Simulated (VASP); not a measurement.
# Pb (Fm-3m) in VASP: further runs

Runs on Pb. Level: PBEsol. Tasks: single point, relaxation of cell and atoms.

Everything below comes from runs of VASP 6.6.1. Logs are shortened: lines on timing, memory, paths and dates and some standing lists are left out, and cuts for length are marked.

### Step 1. The cell of the first run

Symmetry: Fm-3m, No. 225, cubic system. The conventional cell has a = 4.932 Å, b = 4.932 Å, c = 4.932 Å, α = 90.00°, β = 90.00°, γ = 90.00°. Within 4.6 Å of Pb (site symmetry m-3m) lie 12 Pb at 3.49 Å.

### Step 2. Single point, PBEsol

File INCAR:

```
SYSTEM = Pb
  PREC = Accurate
  ENCUT = 500
  EDIFF = 1E-6
  ISMEAR = 0
  SIGMA = 0.1
  LREAL = .FALSE.
  LASPH = .TRUE.
  NELM = 120
  ALGO = Normal
  ISIF = 2
  LWAVE = .FALSE.
  LCHARG = .FALSE.
  GGA = PS
  NBANDS = 13
  GGA_COMPAT = .FALSE.
```

File KPOINTS:

```
Automatic mesh
0
G
  15 15 15
  0 0 0
```

File POSCAR:

```
Pb
1.0
    0.0000000000      2.4657792477      2.4657792477
    2.4657792477      0.0000000000      2.4657792477
    2.4657792477      2.4657792477      0.0000000000
Pb
1
Direct
    0.0000000000      0.0000000000      0.0000000000
```

Potentials or basis: VASP PAW PBE potentials, release 64 (Pb_d).

Started as:

```
$ cat potpaw_PBE.64/Pb_d/POTCAR > POTCAR
$ mpirun -np 1 vasp_std > vasp.out
```

OUTCAR:

```text
SYSTEM = Pb
   PREC = Accurate
   ENCUT = 500
   EDIFF = 1E-6
   ISMEAR = 0
   LREAL = .FALSE.
   LASPH = .TRUE.
   NELM = 120
   ISIF = 2
   GGA = PS

 ion  position               nearest neighbor table
   1  0.000  0.000  0.000-

  LATTYP: Found a face centered cubic cell.
 ALAT       =     4.9315584954

  Lattice vectors:

 A1 = (   0.0000000000,   2.4657792477,   2.4657792477)
 A2 = (   2.4657792477,   0.0000000000,   2.4657792477)
 A3 = (   2.4657792477,   2.4657792477,   0.0000000000)

Analysis of symmetry for initial positions (statically):
=====================================================================
 Subroutine PRICEL returns:
 Original cell was already a primitive cell.

 Routine SETGRP: Setting up the symmetry group for a
 face centered cubic supercell.

 Subroutine GETGRP returns: Found 48 space group operations
 (whereof 48 operations were pure point group operations)
 out of a pool of 48 trial point group operations.

The static configuration has the point symmetry O_h .

Analysis of symmetry for dynamics (positions and initial velocities):
=====================================================================
 Subroutine PRICEL returns:
 Original cell was already a primitive cell.

 Routine SETGRP: Setting up the symmetry group for a
 face centered cubic supercell.

 Subroutine GETGRP returns: Found 48 space group operations
 (whereof 48 operations were pure point group operations)
 out of a pool of 48 trial point group operations.

The dynamic configuration has the point symmetry O_h .

 Subroutine INISYM returns: Found 48 space group operations
 (whereof 48 operations are pure point group operations),
 and found     1 'primitive' translations

----------------------------------------------------------------------------------------

                                     Primitive cell

  volume of cell :      29.9842

  direct lattice vectors                    reciprocal lattice vectors
     0.000000000  2.465779248  2.465779248    -0.202775654  0.202775654  0.202775654
     2.465779248  0.000000000  2.465779248     0.202775654 -0.202775654  0.202775654
     2.465779248  2.465779248  0.000000000     0.202775654  0.202775654 -0.202775654

  length of vectors
     3.487138454  3.487138454  3.487138454     0.351217736  0.351217736  0.351217736

  position of ions in fractional coordinates (direct lattice)
     0.000000000  0.000000000  0.000000000

  ion indices of the primitive-cell ions
   primitive index   ion index
                 1           1

[... 82 lines left out ...]
   NELECT =      14.0000    total number of electrons
   NUPDOWN=      -1.0000    fix difference up-down
   EMIN   =  10.00;   EMAX   =-10.00  energy-range for DOS
   EFERMI =   0.00;   METHOD = LEGACY
   ISMEAR =     0;   SIGMA  =   0.10  broadening in eV -4-tet -1-fermi 0-gaus
   EFERMI_NEDOS =   21; number of points for ismear=-14 and -15
   IALGO  =     38    algorithm
   IMIX   =      4    mixing-type and parameters
     AMIX     =   0.40;   BMIX     =  1.00
     AMIX_MAG =   1.60;   BMIX_MAG =  1.00
  volume/ion in A,a.u.               =      29.98       202.34
  Fermi-wavevector in a.u.,A,eV,Ry     =   1.270048  2.400042 21.946480  1.613021
  Thomas-Fermi vector in A             =   2.403056
   LORBIT       =      0    0 simple, 1 ext, 2 COOP (PROOUT), +10 PAW based schemes
   GGA     = PS    functional components
   LHFCALC =     F    Hartree Fock is set to
   AEXX    =    0.0000 exact exchange contribution
   IVDW    =     0    specifies the selected vdW correction
   LEPSILON=     F    determine dielectric tensor
   LRPA    =     F    only Hartree local field effects (RPA)
 non-spin polarized calculation
 Gauss-broadening in eV      SIGMA  =   0.10
  energy-cutoff  :      500.00
  volume of cell :       29.98
 maximum number of plane-waves:       775
 NGX is ok and might be reduce to    28

 number of electron      13.9999999 magnetization

 Free energy of the ion-electron system (eV)
  ---------------------------------------------------
  ext. energy  EPLUGINS =         0.00000000
  ---------------------------------------------------
  free energy    TOTEN  =        -4.00189791 eV

  energy without entropy =       -3.99888601  energy(sigma->0) =       -4.00039196

 E-fermi :   7.1776     XC(G=0): -10.3952

 val. band max:        7.1578382494   @ k =   0.4000   0.2667   0.0667
 cond. band min:       7.2104116885   @ k =  -0.2667   0.2667   0.0000
 fundamental gap:      0.0525734392
 Fermi energy:         7.1776227519

 k-point     1 :       0.0000    0.0000    0.0000
  band No.  band energies     occupation
      1      -9.7693      2.00000
      2      -9.7693      2.00000
      3      -9.7693      2.00000
      4      -9.6226      2.00000
      5      -9.6226      2.00000
      6      -4.6185      2.00000
      7      14.7269      0.00000
      8      14.7269      0.00000
      9      14.7269      0.00000
     10      16.9976      0.00000
     11      18.6860      0.00000
     12      19.7887      0.00000
     13      19.7887      0.00000
[... 354 lines left out ...]
  band No.  band energies     occupation
      1      -9.8072      2.00000
      2      -9.7001      2.00000
      3      -9.6964      2.00000
      4      -9.6623      2.00000
      5      -9.5877      2.00000
      6      -3.8387      2.00000
      7      10.8874      0.00000
      8      12.6140      0.00000
      9      12.9630      0.00000
     10      15.9585      0.00000
     11      17.1799      0.00000
     12      21.3007      0.00000
     13      22.3016      0.00000

 [... further k-points ...]

------------------------ aborting loop because EDIFF is reached ----------------------------------------

  FORCE on cell =-STRESS in cart. coord.  units (eV):
  Direction    XX          YY          ZZ          XY          YZ          ZX
  --------------------------------------------------------------------------------------
  -------------------------------------------------------------------------------------
  Total       -0.0114695     -0.0114695     -0.0114695      0.0000000     -0.0000000      0.0000000
  in kB       -0.6128603     -0.6128603     -0.6128603      0.0000000     -0.0000000      0.0000000
  external PRESSURE =      -0.6128603 kB  Pullay stress =       0.0000000 kB

 VOLUME and BASIS-vectors are now :
 -----------------------------------------------------------------------------
  energy-cutoff  :      500.00
  volume of cell :       29.98
      direct lattice vectors                 reciprocal lattice vectors
     0.000000000  2.465779248  2.465779248    -0.202775654  0.202775654  0.202775654
     2.465779248  0.000000000  2.465779248     0.202775654 -0.202775654  0.202775654
     2.465779248  2.465779248  0.000000000     0.202775654  0.202775654 -0.202775654

 POSITION                                       TOTAL-FORCE (eV/Angst)
 -----------------------------------------------------------------------------------
      0.00000      0.00000      0.00000        -0.000000      0.000000     -0.000000
 -----------------------------------------------------------------------------------
    total drift:                               -0.000000     -0.000000     -0.000000

  FREE ENERGIE OF THE ION-ELECTRON SYSTEM (eV)
  ---------------------------------------------------
  free  energy   TOTEN  =        -4.0018979086 eV

  energy  without entropy=       -3.9988860101  energy(sigma->0) =       -4.00039196
```

Run time: 33 s. Hardware: 1 thread of Intel Xeon (Emerald Rapids), shared host; peak memory 0.18 GiB.

What came out:

```yaml
Free_energy: -4.0019 eV
Pressure: -0.1 GPa
Band_gap_on_the_k_mesh: zero (bands 7 and 8 overlap by 9.08 eV)
```

Caveat: the PAW data sets were made with another functional, which shifts forces and pressure a little; spin-orbit coupling is left out, which moves the levels of the heavy elements.

### Step 3. Relaxation of cell and atoms, PBEsol

This run uses another cell than the first one, of 30.32 Å³/atom.

File INCAR:

```
PREC = Accurate ; ENCUT = 500
EDIFF = 1E-7 ; ISMEAR = 0
SIGMA = 0.1 ; LREAL = F
LASPH = T ; NELM = 120
ALGO = Normal ; ISIF = 3
LWAVE = F ; LCHARG = F
GGA = PS ; IBRION = 2
NSW = 50 ; EDIFFG = -0.02
GGA_COMPAT = F ; NELMIN = 4
```

File KPOINTS:

```
Automatic mesh
0
Gamma
  15 15 15
```

File POSCAR:

```
Pb
1.0
    0.0000000000      2.4750200000      2.4750200000
    2.4750200000      0.0000000000      2.4750200000
    2.4750200000      2.4750200000      0.0000000000
Pb
1
Direct
    0.0000000000      0.0000000000      0.0000000000
```

Potentials or basis: VASP PAW PBE potentials, release 64 (Pb_d).

Started as:

```
$ cat potpaw_PBE.64/Pb_d/POTCAR > POTCAR
$ mpirun -np 1 vasp_std > vasp.out
```

Run time: 69 s. Hardware: 1 thread of Intel Xeon 8481C, shared host; peak memory 0.19 GiB.

The run converged. Its results:

| Item | Value |
| --- | --- |
| Free energy | -4.0021 eV |
| Relaxed volume | 29.95 Å³/atom |
| Relaxed cell | a = 3.486 Å, b = 3.486 Å, c = 3.486 Å, α = 60.00°, β = 60.00°, γ = 60.00° |
| Space group after relaxing (to 0.1 Å) | Fm-3m (No. 225) |
| Energy gained by relaxing | 0.7 meV/atom |
| Ionic steps | 3 |
| Pressure after relaxing | 0.0 GPa |
| Band gap on the k mesh | zero (bands 7 and 8 overlap by 9.09 eV) |

Step by step:
| step | energy change (eV) | largest force (eV/Å) | pressure (GPa) | volume (Å³) |
| --- | --- | --- | --- | --- |
| 1 | 0.0000 | 0.0000 | -0.56 | 30.32 |
| 2 | -0.0006 | 0.0000 | 0.15 | 29.86 |
| 3 | -0.0007 | 0.0000 | 0.00 | 29.95 |

Final structure:
```yaml
crystal:
  lattice:
    - [0.00000, 2.46490, 2.46490]
    - [2.46490, 0.00000, 2.46490]
    - [2.46490, 2.46490, 0.00000]
  atoms:
    - { symbol: Pb, position: [0.00000, 0.00000, 0.00000] }
```

Levels at points of the mesh, in eV from the Fermi level:
| k point | band 5 | band 6 | band 7 | band 8 | band 9 | band 10 |
| --- | --- | --- | --- | --- | --- | --- |
| (0.00, 0.00, 0.00) | -16.80 | -11.80 | 7.56 | 7.56 | 7.56 | 9.82 |

Caveat: the PAW data sets were made with another functional, which shifts forces and pressure a little; spin-orbit coupling is left out, which moves the levels of the heavy elements.

The gap in the log of VASP goes by the Fermi energy; the results here count the filled bands.